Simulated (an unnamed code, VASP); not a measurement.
**ZnO in VASP and in the unnamed code**

```
Zn O
1.0
     3.27910    0.00000    0.00000
     0.00000    5.29399    0.00000
     0.00000    0.00000   19.78640
Zn O
4 4
Direct
  0.00000 0.06048 0.40432
  0.50000 0.56048 0.45216
  0.50000 0.06048 0.54784
  0.00000 0.56048 0.59568
  0.00000 0.43952 0.40432
  0.50000 0.93952 0.45216
  0.50000 0.43952 0.54784
  0.00000 0.93952 0.59568
```

Alike in both runs: task single point; functional PBE; k mesh 9 × 6 × 1; occupations fermi-dirac, width 0.02 eV; no spin polarisation.

|  | VASP | unnamed code |
| --- | --- | --- |
| version | VASP 6.6.1 | unnamed code |
| potentials or method | VASP PAW PBE potentials, release 64 (Zn, O), cutoff 520 eV | all-electron LAPW, scalar-relativistic |

```tsv
	VASP	unnamed code	unnamed code less VASP
rms of the force components (eV/Å)	0.714	0.727	+0.0140
```

The unnamed code ran all-electron here, and VASP with PAW potentials.

Run times:

- unnamed code: 290 s of wall time on 3 threads of an Arm Neoverse V1, started by `dft run input.yaml --threads 3 --pin off --max-ram 8192MiB --backend cpu --events-out ev --progress --plain --runs-dir out`.

Each run was timed once on a shared host, so it is rough. A run may also have computed things that aren't shown. The unnamed code was a development build. These times show the scale of the cost.
